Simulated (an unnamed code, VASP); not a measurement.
# SnO2 in VASP and in the unnamed code

```xyz
6
Lattice="4.7223 0.0000 0.0000 0.0000 4.7229 0.0000 0.0000 0.0000 3.1904" Properties=species:S:1:pos:R:3 pbc="T T T"
Sn    2.3611    2.3614    1.5952
Sn    0.0000    0.0000    0.0000
O     1.4449    1.3848    0.0000
O     3.8061    0.9766    1.5952
O     0.9162    3.7463    1.5952
O     3.2773    3.3380    0.0000
```

Alike in both runs: task single point; functional LDA; k mesh 6 × 6 × 8; occupations gaussian, width 0.05 eV; no spin polarisation.

```csv
,VASP,unnamed code
version,VASP 6.6.1,unnamed code
potentials or method,"VASP PAW LDA potentials, release 64 (Sn_d, O_h)","scalar-relativistic, plane waves, PAW"
plane-wave cutoff (eV),1340,520
valence electrons in the cell,52,52
```

|  | VASP | unnamed code | unnamed code less VASP |
| --- | --- | --- | --- |
| gap on the k mesh at the Fermi level (eV) | 1.09 | 1.05 | -0.043 |
| least direct gap on the mesh (eV) | 1.09 | 1.05 | -0.043 |
| pressure (GPa) | 0.0 | -0.8 | -0.83 |
| traceless stress, the component that is largest in VASP (GPa) | -1.38 | -1.49 | -0.105 |
| rms of the force components (eV/Å) | 0.459 | 0.460 | +0.0018 |

LDA's correlation is that of Perdew and Zunger in VASP and of Perdew and Wang (1992) in the unnamed code. Atom by atom the forces differ by 0.002 eV/Å (rms over components).

Run times:

- unnamed code: 10 s of wall time on 2 threads of an Intel Xeon Platinum 8375C (Ice Lake), started by `dft run input.yaml --threads 2 --pin off --max-ram 4096MiB --backend cpu --events-out ev --progress --plain --runs-dir out`.

Each run was timed once on a shared host, so it is rough. A run may also have computed things that aren't shown. The unnamed code was a development build. These times show the scale of the cost.
